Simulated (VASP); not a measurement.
# TaGe3W2 (P6/mmm) in VASP: a series of runs

TaGe3W2 is run at these levels: PBE; tasks: single point.

Everything below comes from runs of VASP 6.6.1. Logs are shortened: lines on timing, memory, paths and dates and some standing lists are left out, and cuts for length are marked.

**1. The cell of the first run**

Symmetry: P6/mmm, No. 191, hexagonal system. Conventional cell: a = 5.303 Å, b = 5.303 Å, c = 4.211 Å, α = 90.00°, β = 90.00°, γ = 120.00°. Within 4.0 Å of Ta (site symmetry 6/mmm) lie 6 W at 3.06 Å and 12 Ge at 3.39 Å. Ge (site symmetry mmm) has 4 W at 2.60 Å and 4 Ge at 2.65 Å and 4 Ta at 3.39 Å within 3.4 Å. W (site symmetry -6m2) has 6 Ge at 2.60 Å and 3 Ta at 3.06 Å and 3 W at 3.06 Å within 3.4 Å.

The cell was generated, and may not be a known phase.

**2. Single point, PBE**

The input, INCAR:

```
SYSTEM = TaGe3W2
ALGO = Normal ; EDIFF = 1E-6
ENCUT = 500 ; GGA = PE
GGA_COMPAT = .False. ; ISIF = 2
ISMEAR = 0 ; LASPH = .True.
LCHARG = .False. ; LREAL = .False.
LWAVE = .False. ; NBANDS = 50
NELM = 120 ; PREC = Accurate
SIGMA = 0.2
```

The input, KPOINTS:

```
k-points
0
Gamma
  4 4 4
  0 0 0
```

The input, POSCAR:

```
TaGe3W2
1.0
    5.3033972586      0.0000000000      0.0000000000
   -2.6516986293      4.5928767523      0.0000000000
    0.0000000000      0.0000000000      4.2106766925
Ta Ge W
1 3 2
Direct
    0.0000000000      0.0000000000      0.5000000000
    0.0000000000      0.5000000000      0.0000000000
    0.5000000000      0.0000000000      0.0000000000
    0.5000000000      0.5000000000      0.0000000000
    0.3333333333      0.6666666667      0.4999800985
    0.6666666667      0.3333333333      0.5000199015
```

Potentials or basis: VASP PAW PBE potentials, release 64 (Ta_pv, Ge_d, W_sv).

On the command line:

```console
$ cat potpaw_PBE.64/Ta_pv/POTCAR potpaw_PBE.64/Ge_d/POTCAR potpaw_PBE.64/W_sv/POTCAR > POTCAR
$ mpirun -np 1 vasp_std > vasp.out
```

OUTCAR:

```text
SYSTEM = TaGe3W2
   EDIFF = 1E-6
   ENCUT = 500
   GGA = PE
   ISIF = 2
   ISMEAR = 0
   LASPH = .True.
   LREAL = .False.
   NELM = 120
   PREC = Accurate

 ion  position               nearest neighbor table
   1  0.000  0.000  0.500-   5 3.06   6 3.06   5 3.06   6 3.06   6 3.06   5 3.06
   2  0.000  0.500  0.000-   5 2.60   6 2.60   6 2.60   5 2.60   3 2.65   3 2.65   4 2.65   4 2.65

   3  0.500  0.000  0.000-   5 2.60   6 2.60   6 2.60   5 2.60   4 2.65   2 2.65   4 2.65   2 2.65

   4  0.500  0.500  0.000-   5 2.60   6 2.60   6 2.60   5 2.60   3 2.65   3 2.65   2 2.65   2 2.65

   5  0.333  0.667  0.500-   3 2.60   2 2.60   4 2.60   3 2.60   2 2.60   4 2.60   1 3.06   1 3.06
                             1 3.06   6 3.06   6 3.06   6 3.06
   6  0.667  0.333  0.500-   3 2.60   2 2.60   4 2.60   3 2.60   2 2.60   4 2.60   1 3.06   1 3.06
                             1 3.06   5 3.06   5 3.06   5 3.06

  LATTYP: Found a hexagonal cell.
 ALAT       =     5.3033972586
 C/A-ratio  =     0.7939583794

  Lattice vectors:

 A1 = (   5.3033972586,   0.0000000000,   0.0000000000)
 A2 = (  -2.6516986293,   4.5928767523,   0.0000000000)
 A3 = (   0.0000000000,   0.0000000000,   4.2106766925)

Analysis of symmetry for initial positions (statically):
=====================================================================
 Subroutine PRICEL returns:
 Original cell was already a primitive cell.

 Routine SETGRP: Setting up the symmetry group for a
 hexagonal supercell.

 Subroutine GETGRP returns: Found 12 space group operations
 (whereof 12 operations were pure point group operations)
 out of a pool of 24 trial point group operations.

The static configuration has the point symmetry D_3d.

Analysis of symmetry for dynamics (positions and initial velocities):
=====================================================================
 Subroutine PRICEL returns:
 Original cell was already a primitive cell.

 Routine SETGRP: Setting up the symmetry group for a
 hexagonal supercell.

 Subroutine GETGRP returns: Found 12 space group operations
 (whereof 12 operations were pure point group operations)
 out of a pool of 24 trial point group operations.

The dynamic configuration has the point symmetry D_3d.

 Subroutine INISYM returns: Found 12 space group operations
 (whereof 12 operations are pure point group operations),
 and found     1 'primitive' translations

----------------------------------------------------------------------------------------

                                     Primitive cell

  volume of cell :     102.5630

  direct lattice vectors                    reciprocal lattice vectors
     5.303397259  0.000000000  0.000000000     0.188558381  0.108864232  0.000000000
    -2.651698629  4.592876752  0.000000000     0.000000000  0.217728464  0.000000000
     0.000000000  0.000000000  4.210676692     0.000000000  0.000000000  0.237491518

  length of vectors
     5.303397259  5.303397259  4.210676692     0.217728464  0.217728464  0.237491518

  position of ions in fractional coordinates (direct lattice)
     0.000000000  0.000000000  0.500000000
     0.000000000  0.500000000  0.000000000
     0.500000000  0.000000000  0.000000000
     0.500000000  0.500000000  0.000000000
     0.333333333  0.666666667  0.499980099
     0.666666667  0.333333333  0.500019901

  ion indices of the primitive-cell ions
   primitive index   ion index
                 1           1
                 2           2
                 3           3
                 4           4
                 5           5
                 6           6

----------------------------------------------------------------------------------------

 KPOINTS: k-points

Automatic generation of k-mesh.
 Grid dimensions read from file:
 generate k-points for:    4    4    4

 Generating k-lattice:

  Cartesian coordinates                     Fractional coordinates (reciprocal lattice)
     0.047139595  0.027216058  0.000000000     0.250000000  0.000000000  0.000000000
     0.000000000  0.054432116  0.000000000     0.000000000  0.250000000  0.000000000
     0.000000000  0.000000000  0.059372880     0.000000000  0.000000000  0.250000000

  Length of vectors
     0.054432116  0.054432116  0.059372880

  Shift w.r.t. Gamma in fractional coordinates (k-lattice)
     0.000000000  0.000000000  0.000000000

 Subroutine IBZKPT returns following result:
 ===========================================

 Found     13 irreducible k-points:

 Following reciprocal coordinates:
            Coordinates               Weight
  0.000000  0.000000  0.000000      1.000000
  0.250000  0.000000  0.000000      6.000000
  0.500000  0.000000  0.000000      3.000000
  0.250000  0.250000  0.000000      6.000000
  0.000000  0.000000  0.250000      2.000000
  0.250000  0.000000  0.250000      6.000000
  0.000000  0.250000  0.250000      6.000000
  0.500000  0.000000  0.250000      6.000000
  0.250000  0.250000  0.250000     12.000000
  0.000000  0.000000  0.500000      1.000000
  0.250000  0.000000  0.500000      6.000000
  0.500000  0.000000  0.500000      3.000000
  0.250000  0.250000  0.500000      6.000000
   k-points           NKPTS =     13   k-points in BZ     NKDIM =     13   number of bands    NBANDS=     50
   number of dos      NEDOS =    301   number of ions     NIONS =      6
   total plane-waves  NPLWV =  51200
   dimension x,y,z NGX =    40 NGY =   40 NGZ =   32
   dimension x,y,z NGXF=    80 NGYF=   80 NGZF=   64
   ions per type =               1   3   2
   NGX,Y,Z   is equivalent  to a cutoff of  12.54, 12.54, 12.63 a.u.
   NGXF,Y,Z  is equivalent  to a cutoff of  25.08, 25.08, 25.27 a.u.
 SYSTEM =  TaGe3W2
   PREC   = accura    normal or accurate (medium, high low for compatibility)
   ISTART =      0    job   : 0-new  1-cont  2-samecut
   ICHARG =      2    charge: 1-file 2-atom 10-const
   ISPIN  =      1    spin polarized calculation?
   LNONCOLLINEAR =      F non collinear calculations
   LSORBIT =      F    spin-orbit coupling
   LASPH  =      T    aspherical Exc in radial PAW
   ENCUT  =  500.0 eV  36.75 Ry    6.06 a.u.   9.67  9.67  7.68*2*pi/ulx,y,z
   NELM   =    120;   NELMIN=  2; NELMDL= -5     # of ELM steps
   EDIFF  = 0.1E-05   stopping-criterion for ELM
   LREAL  =      F    real-space projection
   EDIFFG = 0.1E-04   stopping-criterion for IOM
   NSW    =      0    number of steps for IOM
   IBRION =     -1    ionic relax: 0-MD 1-quasi-New 2-CG
   NFREE  =      0    steps in history (QN), initial steepest desc. (CG)
   ISIF   =      2    stress and relaxation
   ISYM   =      2    0-nonsym 1-usesym 2-fastsym
   POTIM  = 0.5000    time-step for ionic-motion
   TEBEG  =    0.0;   TEEND  =   0.0 temperature during run
   PSTRESS=    0.0 pullay stress
   NELECT =      81.0000    total number of electrons
   NUPDOWN=      -1.0000    fix difference up-down
   EMIN   =  10.00;   EMAX   =-10.00  energy-range for DOS
   EFERMI =   0.00;   METHOD = LEGACY
   ISMEAR =     0;   SIGMA  =   0.20  broadening in eV -4-tet -1-fermi 0-gaus
   EFERMI_NEDOS =   21; number of points for ismear=-14 and -15
   IALGO  =     38    algorithm
   IMIX   =      4    mixing-type and parameters
     AMIX     =   0.40;   BMIX     =  1.00
     AMIX_MAG =   1.60;   BMIX_MAG =  1.00
  volume/ion in A,a.u.               =      17.09       115.35
  Fermi-wavevector in a.u.,A,eV,Ry     =   1.513234  2.859598 31.155689  2.289879
  Thomas-Fermi vector in A             =   2.623053
   LORBIT       =      0    0 simple, 1 ext, 2 COOP (PROOUT), +10 PAW based schemes
   GGA     = PE    functional components
   LHFCALC =     F    Hartree Fock is set to
   AEXX    =    0.0000 exact exchange contribution
   IVDW    =     0    specifies the selected vdW correction
   LEPSILON=     F    determine dielectric tensor
   LRPA    =     F    only Hartree local field effects (RPA)
 non-spin polarized calculation
 Gauss-broadening in eV      SIGMA  =   0.20
  energy-cutoff  :      500.00
  volume of cell :      102.56
 maximum number of plane-waves:      2625
 NGX is ok and might be reduce to    40
   NGX = 19   NGY = 19   NGZ = 15

 number of electron      81.0000036 magnetization

 Free energy of the ion-electron system (eV)
  ---------------------------------------------------
  ext. energy  EPLUGINS =         0.00000000
  ---------------------------------------------------
  free energy    TOTEN  =       -48.01295252 eV

  energy without entropy =      -47.92194678  energy(sigma->0) =      -47.96744965

 E-fermi :   8.8764     XC(G=0): -12.3882

 val. band max:        8.8613644724   @ k =   0.2500   0.0000   0.2500
 cond. band min:       8.9159840585   @ k =   0.2500   0.0000   0.5000
 fundamental gap:      0.0546195862
 Fermi energy:         8.8763649731

 k-point     1 :       0.0000    0.0000    0.0000
  band No.  band energies     occupation
      1     -65.2686      2.00000
      2     -65.2474      2.00000
      3     -29.6703      2.00000
      4     -29.6237      2.00000
      5     -29.5950      2.00000
      6     -29.5950      2.00000
[... 42 lines left out ...]
     49      12.5802      0.00000
     50      13.5225      0.00000

 k-point     2 :       0.2500    0.0000    0.0000
  band No.  band energies     occupation
      1     -65.2658      2.00000
      2     -65.2501      2.00000
      3     -29.6643      2.00000
      4     -29.6296      2.00000
      5     -29.6078      2.00000
      6     -29.5751      2.00000
[... 42 lines left out ...]
     49      12.9524      0.00000
     50      13.4224      0.00000

 k-point     3 :       0.5000    0.0000    0.0000
  band No.  band energies     occupation
      1     -65.2615      2.00000
      2     -65.2545      2.00000
      3     -29.6546      2.00000
      4     -29.6392      2.00000
      5     -29.6194      2.00000
      6     -29.5392      2.00000
[... 42 lines left out ...]
     49      11.7274      0.00000
     50      12.3574      0.00000

 k-point     4 :       0.2500    0.2500    0.0000
  band No.  band energies     occupation
      1     -65.2615      2.00000
      2     -65.2545      2.00000
      3     -29.6546      2.00000
      4     -29.6392      2.00000
      5     -29.6169      2.00000
      6     -29.5346      2.00000
[... 416 lines left out ...]
 k-point    12 :       0.5000    0.0000    0.5000
  band No.  band energies     occupation
      1     -65.2613      2.00000
      2     -65.2544      2.00000
      3     -29.6719      2.00000
      4     -29.6497      2.00000
      5     -29.6153      2.00000
      6     -29.5369      2.00000
[... 42 lines left out ...]
     49      12.3847      0.00000
     50      12.5393      0.00000

 k-point    13 :       0.2500    0.2500    0.5000
  band No.  band energies     occupation
      1     -65.2613      2.00000
      2     -65.2544      2.00000
      3     -29.6719      2.00000
      4     -29.6497      2.00000
      5     -29.6128      2.00000
      6     -29.5321      2.00000
[... 42 lines left out ...]
     49      11.8404      0.00000
     50      12.2372      0.00000

------------------------ aborting loop because EDIFF is reached ----------------------------------------

  FORCE on cell =-STRESS in cart. coord.  units (eV):
  Direction    XX          YY          ZZ          XY          YZ          ZX
  --------------------------------------------------------------------------------------
  -------------------------------------------------------------------------------------
  Total        0.0365692      0.0365692      0.2019569      0.0000000      0.0000000      0.0000000
  in kB        0.5712614      0.5712614      3.1548479      0.0000000      0.0000000      0.0000000
  external PRESSURE =       1.4324569 kB  Pullay stress =       0.0000000 kB

 VOLUME and BASIS-vectors are now :
 -----------------------------------------------------------------------------
  energy-cutoff  :      500.00
  volume of cell :      102.56
      direct lattice vectors                 reciprocal lattice vectors
     5.303397259  0.000000000  0.000000000     0.188558381  0.108864232  0.000000000
    -2.651698629  4.592876752  0.000000000     0.000000000  0.217728464  0.000000000
     0.000000000  0.000000000  4.210676692     0.000000000  0.000000000  0.237491518

 POSITION                                       TOTAL-FORCE (eV/Angst)
 -----------------------------------------------------------------------------------
      0.00000      0.00000      2.10534         0.000000      0.000000      0.000000
     -1.32585      2.29644      0.00000         0.000000      0.000000      0.000000
      2.65170      0.00000      0.00000         0.000000      0.000000      0.000000
      1.32585      2.29644      0.00000         0.000000      0.000000      0.000000
     -0.00000      3.06192      2.10525         0.000000      0.000000      0.000605
      2.65170      1.53096      2.10542        -0.000000      0.000000     -0.000605
 -----------------------------------------------------------------------------------
    total drift:                               -0.000000      0.000000     -0.000000

  FREE ENERGIE OF THE ION-ELECTRON SYSTEM (eV)
  ---------------------------------------------------
  free  energy   TOTEN  =       -48.0129525172 eV

  energy  without entropy=      -47.9219467811  energy(sigma->0) =      -47.96744965
```

Run time: 88 s. Hardware: 1 thread of Intel Xeon (Emerald Rapids), shared host; peak memory 0.24 GiB.

What came out:

* Free energy: -48.0130 eV
* Pressure: 0.1 GPa
* Band gap on the k mesh: zero (an odd number of electrons rules out a gap without spin polarisation)

Stress tensor (GPa, compression positive):
```
0.06 0.00 0.00
0.00 0.06 0.00
0.00 0.00 0.32
```

Caveat: the k points lie up to 0.37 Å⁻¹ apart, too coarse for converged energies and pressures of a metal; spin-orbit coupling is left out, which moves the levels of the heavy elements; an odd number of electrons without spin polarisation forces a metal; a magnetic or distorted state may lie lower.

(Part 1 of 2 ends here.)

The gap in the log of VASP goes by the Fermi energy; the results here count the filled bands.